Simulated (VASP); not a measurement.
Set up this calculation in VASP 6.6.1, as the native input.

| Item | Value |
| --- | --- |
| Task | single point |
| Functional | r2SCAN |
| Potentials or basis | VASP PAW PBE potentials, release 64 (Cd, O) |
| Cutoff | 660 eV |
| k mesh | 7 × 7 × 7 |
| Occupations | fermi-dirac, width 0.1 eV |
| Spin | no spin polarisation |
| Dipole correction | no |
| Further INCAR settings | ALGO = Normal; EDIFF = 1e-06; NBANDS = 16 |

Crystal: CdO.

```xyz
2
Lattice="0.0000 2.3478 2.3478 2.3478 0.0000 2.3478 2.3478 2.3478 0.0000" Properties=species:S:1:pos:R:3 pbc="T T T"
Cd    0.0000    0.0000    0.0000
O     2.3478    2.3478    2.3478
```

One way to write it, as run:

POSCAR

```
CdO
1.0
    0.0000000000      2.3478000000      2.3478000000
    2.3478000000      0.0000000000      2.3478000000
    2.3478000000      2.3478000000      0.0000000000
Cd O
1 1
Direct
    0.0000000000      0.0000000000      0.0000000000
    0.5000000000      0.5000000000      0.5000000000
```

INCAR.step1

```
SYSTEM = CdO
ALGO = Normal
EDIFF = 1E-5
ENCUT = 660
GGA = PE
GGA_COMPAT = .False.
ISMEAR = -1
LASPH = .True.
LCHARG = .False.
LREAL = .False.
LWAVE = .True.
NBANDS = 16
NELM = 120
PREC = Accurate
SIGMA = 0.1
```

INCAR.step2

```
SYSTEM = CdO
ALGO = Normal
EDIFF = 1E-6
ENCUT = 660
GGA_COMPAT = .False.
ISIF = 2
ISMEAR = -1
ISTART = 1
LASPH = .True.
LCHARG = .False.
LMIXTAU = .True.
LREAL = .False.
LWAVE = .False.
METAGGA = R2SCAN
NBANDS = 16
NELM = 120
PREC = Accurate
SIGMA = 0.1
```

KPOINTS

```
k-points
0
Gamma
  7 7 7
  0 0 0
```

Potentials or basis: VASP PAW PBE potentials, release 64 (Cd, O).

The run is started by

```console
$ cat potpaw_PBE.64/Cd/POTCAR potpaw_PBE.64/O/POTCAR > POTCAR
$ cp INCAR.step1 INCAR
$ mpirun -np 1 vasp_std > vasp.out
$ cp INCAR.step2 INCAR
$ mpirun -np 1 vasp_std > vasp.out
```

Results of the run:

```yaml
Pressure: 2.6 GPa
Band_gap_on_the_k_mesh: 0.15 eV (least direct gap 1.44 eV)
```

Caveat: the smearing spreads over this small gap; semilocal functionals underestimate gaps, and a narrow one can read as zero; the PAW data sets were made with another functional, which shifts forces and pressure a little; an odd mesh through Γ misses points on the zone boundary, where band edges can lie.

It took 100 s on 1 thread of Intel Xeon 8259CL, on a shared host, peak memory 0.16 GiB.
